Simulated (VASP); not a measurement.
# SrCl2 (Fm-3m) in VASP: single point with LDA

Aim: the single point of SrCl2 with LDA.

Program: VASP 6.6.1. These are calculated values, not measurements. Logs are shortened: lines on timing, memory, paths and dates and some standing lists are left out, and cuts for length are marked.

## Step 1: The cell of the first run

The structure is cubic, space group Fm-3m (No. 225). Conventional cell: a = 6.977 Å, b = 6.977 Å, c = 6.977 Å, α = 90.00°, β = 90.00°, γ = 90.00°. Sr (site symmetry m-3m) has 8 Cl at 3.02 Å within 4.0 Å. Within 4.0 Å of Cl (site symmetry -43m) lie 4 Sr at 3.02 Å and 6 Cl at 3.49 Å.

## Step 2: Single point, LDA

File INCAR:

```
SYSTEM = SrCl2
PREC     = Accurate       ! precision mode
ENCUT    = 500            ! plane-wave cutoff, eV
EDIFF    = 1E-6           ! SCF threshold, eV
ISMEAR   = -1             ! smearing method
SIGMA    = 0.02           ! smearing width, eV
LREAL    = .False.        ! projectors in reciprocal space
LASPH    = .True.         ! aspherical terms in the spheres
NELM     = 120            ! most SCF steps
ALGO     = Normal         ! electronic algorithm
ISIF     = 2              ! what is computed and relaxed
LWAVE    = .False.        ! write WAVECAR
LCHARG   = .True.         ! write CHGCAR
GGA      = CA             ! functional
LELF     = .True.         ! ELF
LVHAR    = .True.       
NBANDS   = 19             ! bands
GGA_COMPAT= .False.
```

File KPOINTS:

```
Automatic mesh
0
Gamma
  6 6 6
  0 0 0
```

File POSCAR:

```
SrCl2
1.0
    0.0000000000      3.4883500000      3.4883500000
    3.4883500000      0.0000000000      3.4883500000
    3.4883500000      3.4883500000      0.0000000000
Sr Cl
1 2
Direct
    0.0000000000      0.0000000000      0.0000000000
    0.2500000000      0.2500000000      0.2500000000
    0.7500000000      0.7500000000      0.7500000000
```

Potentials or basis: VASP PAW LDA potentials, release 64 (Sr_sv, Cl).

Started as:

```sh
> cat potpaw_LDA.64/Sr_sv/POTCAR potpaw_LDA.64/Cl/POTCAR > POTCAR
> mpirun -np 1 vasp_std > vasp.out
```

OUTCAR:

```text
SYSTEM = SrCl2
   PREC = Accurate
   ENCUT = 500
   EDIFF = 1E-6
   ISMEAR = -1
   LREAL = .False.
   LASPH = .True.
   NELM = 120
   ISIF = 2
   GGA = CA

 ion  position               nearest neighbor table
   1  0.000  0.000  0.000-   3 3.02   3 3.02   3 3.02   2 3.02   3 3.02   2 3.02   2 3.02   2 3.02

   2  0.250  0.250  0.250-   1 3.02   1 3.02   1 3.02   1 3.02
   3  0.750  0.750  0.750-   1 3.02   1 3.02   1 3.02   1 3.02

  LATTYP: Found a face centered cubic cell.
 ALAT       =     6.9767000000

  Lattice vectors:

 A1 = (   0.0000000000,   3.4883500000,   3.4883500000)
 A2 = (   3.4883500000,   0.0000000000,   3.4883500000)
 A3 = (   3.4883500000,   3.4883500000,   0.0000000000)

Analysis of symmetry for initial positions (statically):
=====================================================================
 Subroutine PRICEL returns:
 Original cell was already a primitive cell.

 Routine SETGRP: Setting up the symmetry group for a
 face centered cubic supercell.

 Subroutine GETGRP returns: Found 48 space group operations
 (whereof 48 operations were pure point group operations)
 out of a pool of 48 trial point group operations.

The static configuration has the point symmetry O_h .

Analysis of symmetry for dynamics (positions and initial velocities):
=====================================================================
 Subroutine PRICEL returns:
 Original cell was already a primitive cell.

 Routine SETGRP: Setting up the symmetry group for a
 face centered cubic supercell.

 Subroutine GETGRP returns: Found 48 space group operations
 (whereof 48 operations were pure point group operations)
 out of a pool of 48 trial point group operations.

The dynamic configuration has the point symmetry O_h .

 Subroutine INISYM returns: Found 48 space group operations
 (whereof 48 operations are pure point group operations),
 and found     1 'primitive' translations

----------------------------------------------------------------------------------------

                                     Primitive cell

  volume of cell :      84.8966

  direct lattice vectors                    reciprocal lattice vectors
     0.000000000  3.488350000  3.488350000    -0.143334241  0.143334241  0.143334241
     3.488350000  0.000000000  3.488350000     0.143334241 -0.143334241  0.143334241
     3.488350000  3.488350000  0.000000000     0.143334241  0.143334241 -0.143334241

  length of vectors
     4.933271880  4.933271880  4.933271880     0.248262188  0.248262188  0.248262188

  position of ions in fractional coordinates (direct lattice)
     0.000000000  0.000000000  0.000000000
     0.250000000  0.250000000  0.250000000
     0.750000000  0.750000000  0.750000000

  ion indices of the primitive-cell ions
   primitive index   ion index
                 1           1
                 2           2
                 3           3

----------------------------------------------------------------------------------------

 KPOINTS: Automatic mesh

Automatic generation of k-mesh.
 Grid dimensions read from file:
 generate k-points for:    6    6    6

 Generating k-lattice:

  Cartesian coordinates                     Fractional coordinates (reciprocal lattice)
    -0.023889040  0.023889040  0.023889040     0.166666667  0.000000000  0.000000000
     0.023889040 -0.023889040  0.023889040     0.000000000  0.166666667  0.000000000
     0.023889040  0.023889040 -0.023889040     0.000000000  0.000000000  0.166666667

  Length of vectors
     0.041377031  0.041377031  0.041377031

  Shift w.r.t. Gamma in fractional coordinates (k-lattice)
     0.000000000  0.000000000  0.000000000

 Subroutine IBZKPT returns following result:
 ===========================================

 Found     16 irreducible k-points:

 Following reciprocal coordinates:
            Coordinates               Weight
  0.000000  0.000000  0.000000      1.000000
  0.166667  0.000000  0.000000      8.000000
  0.333333  0.000000  0.000000      8.000000
  0.500000  0.000000  0.000000      4.000000
  0.166667  0.166667  0.000000      6.000000
  0.333333  0.166667  0.000000     24.000000
[... 8 lines left out ...]
 -0.333333  0.333333  0.166667     24.000000
 -0.333333  0.500000  0.166667     12.000000
   k-points           NKPTS =     16   k-points in BZ     NKDIM =     16   number of bands    NBANDS=     19
   number of dos      NEDOS =    301   number of ions     NIONS =      3
   total plane-waves  NPLWV =  46656
   dimension x,y,z NGX =    36 NGY =   36 NGZ =   36
   dimension x,y,z NGXF=    72 NGYF=   72 NGZF=   72
   ions per type =               1   2
   NGX,Y,Z   is equivalent  to a cutoff of  12.13, 12.13, 12.13 a.u.
   NGXF,Y,Z  is equivalent  to a cutoff of  24.26, 24.26, 24.26 a.u.
 SYSTEM =  SrCl2
   PREC   = accura    normal or accurate (medium, high low for compatibility)
   ISTART =      0    job   : 0-new  1-cont  2-samecut
   ICHARG =      2    charge: 1-file 2-atom 10-const
   ISPIN  =      1    spin polarized calculation?
   LNONCOLLINEAR =      F non collinear calculations
   LSORBIT =      F    spin-orbit coupling
   LASPH  =      T    aspherical Exc in radial PAW
   ENCUT  =  500.0 eV  36.75 Ry    6.06 a.u.   8.99  8.99  8.99*2*pi/ulx,y,z
   NELM   =    120;   NELMIN=  2; NELMDL= -5     # of ELM steps
   EDIFF  = 0.1E-05   stopping-criterion for ELM
   LREAL  =      F    real-space projection
   EDIFFG = 0.1E-04   stopping-criterion for IOM
   NSW    =      0    number of steps for IOM
   IBRION =     -1    ionic relax: 0-MD 1-quasi-New 2-CG
   NFREE  =      0    steps in history (QN), initial steepest desc. (CG)
   ISIF   =      2    stress and relaxation
   ISYM   =      2    0-nonsym 1-usesym 2-fastsym
   POTIM  = 0.5000    time-step for ionic-motion
   TEBEG  =    0.0;   TEEND  =   0.0 temperature during run
   PSTRESS=    0.0 pullay stress
   NELECT =      24.0000    total number of electrons
   NUPDOWN=      -1.0000    fix difference up-down
   EMIN   =  10.00;   EMAX   =-10.00  energy-range for DOS
   EFERMI =   0.00;   METHOD = LEGACY
   ISMEAR =    -1;   SIGMA  =   0.02  broadening in eV -4-tet -1-fermi 0-gaus
   EFERMI_NEDOS =   21; number of points for ismear=-14 and -15
   IALGO  =     38    algorithm
   IMIX   =      4    mixing-type and parameters
     AMIX     =   0.40;   BMIX     =  1.00
     AMIX_MAG =   1.60;   BMIX_MAG =  1.00
  volume/ion in A,a.u.               =      28.30       190.97
  Fermi-wavevector in a.u.,A,eV,Ry     =   1.074439  2.030396 15.706833  1.154420
  Thomas-Fermi vector in A             =   2.210267
   LORBIT       =      0    0 simple, 1 ext, 2 COOP (PROOUT), +10 PAW based schemes
   GGA     = CA    functional components
   LHFCALC =     F    Hartree Fock is set to
   AEXX    =    0.0000 exact exchange contribution
   IVDW    =     0    specifies the selected vdW correction
   LEPSILON=     F    determine dielectric tensor
   LRPA    =     F    only Hartree local field effects (RPA)
 non-spin polarized calculation
  energy-cutoff  :      500.00
  volume of cell :       84.90
 maximum number of plane-waves:      2176
   NGX = 17   NGY = 17   NGZ = 17

 number of electron      24.0000004 magnetization

 Free energy of the ion-electron system (eV)
  ---------------------------------------------------
  ext. energy  EPLUGINS =         0.00000000
  ---------------------------------------------------
  free energy    TOTEN  =       -14.02533366 eV

  energy without entropy =      -14.02533366  energy(sigma->0) =      -14.02533366

 E-fermi :   0.3907     XC(G=0):  -8.7997

 val. band max:       -0.0384758229   @ k =   0.5000   0.5000   0.0000
 cond. band min:       4.8470575392   @ k =   0.0000   0.0000   0.0000
 fundamental gap:      4.8855333621
 Fermi energy:         0.3906847541

 k-point     1 :       0.0000    0.0000    0.0000
  band No.  band energies     occupation
      1     -32.7338      2.00000
      2     -14.8347      2.00000
      3     -14.8347      2.00000
      4     -14.8347      2.00000
      5     -13.2750      2.00000
      6     -12.3919      2.00000
[... 11 lines left out ...]
     18       8.6639      0.00000
     19       9.1507      0.00000

 k-point     2 :       0.1667    0.0000    0.0000
  band No.  band energies     occupation
      1     -32.7329      2.00000
      2     -14.9278      2.00000
      3     -14.8385      2.00000
      4     -14.8385      2.00000
      5     -13.1170      2.00000
      6     -12.4508      2.00000
[... 11 lines left out ...]
     18       8.4944      0.00000
     19       9.5613      0.00000

 k-point     3 :       0.3333    0.0000    0.0000
  band No.  band energies     occupation
      1     -32.7312      2.00000
      2     -15.0737      2.00000
      3     -14.8459      2.00000
      4     -14.8459      2.00000
      5     -12.8937      2.00000
      6     -12.5057      2.00000
[... 11 lines left out ...]
     18       8.3823      0.00000
     19       8.7558      0.00000

 k-point     4 :       0.5000    0.0000    0.0000
  band No.  band energies     occupation
      1     -32.7303      2.00000
      2     -15.1335      2.00000
      3     -14.8496      2.00000
      4     -14.8496      2.00000
      5     -12.8613      2.00000
      6     -12.4617      2.00000
[... 11 lines left out ...]
     18       8.4279      0.00000
     19       8.4279      0.00000

 k-point     5 :       0.1667    0.1667    0.0000
  band No.  band energies     occupation
      1     -32.7326      2.00000
      2     -14.9498      2.00000
      3     -14.8437      2.00000
      4     -14.8437      2.00000
      5     -13.0595      2.00000
      6     -12.4750      2.00000
[... 11 lines left out ...]
     18       8.4081      0.00000
     19       8.7711      0.00000

 k-point     6 :       0.3333    0.1667    0.0000
  band No.  band energies     occupation
      1     -32.7312      2.00000
      2     -15.0552      2.00000
      3     -14.8674      2.00000
      4     -14.8518      2.00000
      5     -12.8364      2.00000
      6     -12.5513      2.00000
[... 11 lines left out ...]
     18       8.2912      0.00000
     19       9.1336      0.00000

 k-point     7 :       0.5000    0.1667    0.0000
  band No.  band energies     occupation
      1     -32.7300      2.00000
      2     -15.1081      2.00000
      3     -14.9086      2.00000
      4     -14.8548      2.00000
      5     -12.7669      2.00000
      6     -12.5090      2.00000
[... 11 lines left out ...]
     18       8.4607      0.00000
     19       8.8294      0.00000

 k-point     8 :      -0.3333    0.1667    0.0000
  band No.  band energies     occupation
      1     -32.7303      2.00000
      2     -15.0837      2.00000
      3     -14.9159      2.00000
      4     -14.8496      2.00000
      5     -12.7720      2.00000
      6     -12.5308      2.00000
[... 80 lines left out ...]
 k-point    12 :      -0.3333    0.3333    0.0000
  band No.  band energies     occupation
      1     -32.7295      2.00000
      2     -15.0610      2.00000
      3     -15.0108      2.00000
      4     -14.8593      2.00000
      5     -12.6497      2.00000
      6     -12.5518      2.00000
[... 11 lines left out ...]
     18       8.6742      0.00000
     19       9.7937      0.00000

 k-point    13 :       0.5000    0.5000    0.0000
  band No.  band energies     occupation
      1     -32.7292      2.00000
      2     -15.1971      2.00000
      3     -14.8703      2.00000
      4     -14.8703      2.00000
      5     -12.7064      2.00000
      6     -12.4797      2.00000
[... 11 lines left out ...]
     18       8.2593      0.00000
     19       9.5217      0.00000

 k-point    14 :       0.5000    0.3333    0.1667
  band No.  band energies     occupation
      1     -32.7300      2.00000
      2     -15.0900      2.00000
      3     -14.9308      2.00000
      4     -14.8583      2.00000
      5     -12.6626      2.00000
      6     -12.6028      2.00000
[... 11 lines left out ...]
     18       8.3793      0.00000
     19       9.4786      0.00000

 k-point    15 :      -0.3333    0.3333    0.1667
  band No.  band energies     occupation
      1     -32.7295      2.00000
      2     -15.0688      2.00000
      3     -14.9991      2.00000
      4     -14.8632      2.00000
      5     -12.6491      2.00000
      6     -12.5524      2.00000
[... 11 lines left out ...]
     18       8.7808      0.00000
     19       9.5282      0.00000

 k-point    16 :      -0.3333    0.5000    0.1667
  band No.  band energies     occupation
      1     -32.7292      2.00000
      2     -15.1224      2.00000
      3     -14.9599      2.00000
      4     -14.8706      2.00000
      5     -12.6419      2.00000
      6     -12.5294      2.00000
[... 11 lines left out ...]
     18       9.1774      0.00000
     19       9.6642      0.00000

------------------------ aborting loop because EDIFF is reached ----------------------------------------

  FORCE on cell =-STRESS in cart. coord.  units (eV):
  Direction    XX          YY          ZZ          XY          YZ          ZX
  --------------------------------------------------------------------------------------
  -------------------------------------------------------------------------------------
  Total       -1.4564316     -1.4564316     -1.4564316     -0.0000000      0.0000000      0.0000000
  in kB      -27.4859350    -27.4859350    -27.4859350     -0.0000000      0.0000000      0.0000000
  external PRESSURE =     -27.4859350 kB  Pullay stress =       0.0000000 kB

 VOLUME and BASIS-vectors are now :
 -----------------------------------------------------------------------------
  energy-cutoff  :      500.00
  volume of cell :       84.90
      direct lattice vectors                 reciprocal lattice vectors
     0.000000000  3.488350000  3.488350000    -0.143334241  0.143334241  0.143334241
     3.488350000  0.000000000  3.488350000     0.143334241 -0.143334241  0.143334241
     3.488350000  3.488350000  0.000000000     0.143334241  0.143334241 -0.143334241

 POSITION                                       TOTAL-FORCE (eV/Angst)
 -----------------------------------------------------------------------------------
      0.00000      0.00000      0.00000         0.000000      0.000000      0.000000
      1.74418      1.74418      1.74418        -0.000000     -0.000000     -0.000000
      5.23252      5.23252      5.23252         0.000000      0.000000      0.000000
 -----------------------------------------------------------------------------------
    total drift:                                0.000000      0.000000      0.000000

  FREE ENERGIE OF THE ION-ELECTRON SYSTEM (eV)
  ---------------------------------------------------
  free  energy   TOTEN  =       -14.0253336577 eV

  energy  without entropy=      -14.0253336577  energy(sigma->0) =      -14.02533366
```

It took 36 s on 1 thread of Intel Xeon 8259CL, shared host; peak memory 0.18 GiB.

Results:

- Free energy: -14.0253 eV
- Pressure: -2.7 GPa
- Band gap on the k mesh: 4.89 eV (least direct gap 5.15 eV)

Levels at points of the mesh, in eV from the valence-band top:
```csv
k point,band 9,band 10,band 11,band 12,band 13,band 14,band 15,band 16
"(0.00, 0.00, 0.00)",-2.19,-0.35,-0.35,-0.35,4.89,5.82,5.82,8.70
"(0.50, 0.00, 0.00)",-1.57,-1.38,-1.08,-1.08,6.44,6.44,7.30,7.44
"(0.50, 0.50, 0.00)",-1.93,-0.42,-0.42,0.00,5.15,6.81,7.35,7.84
```
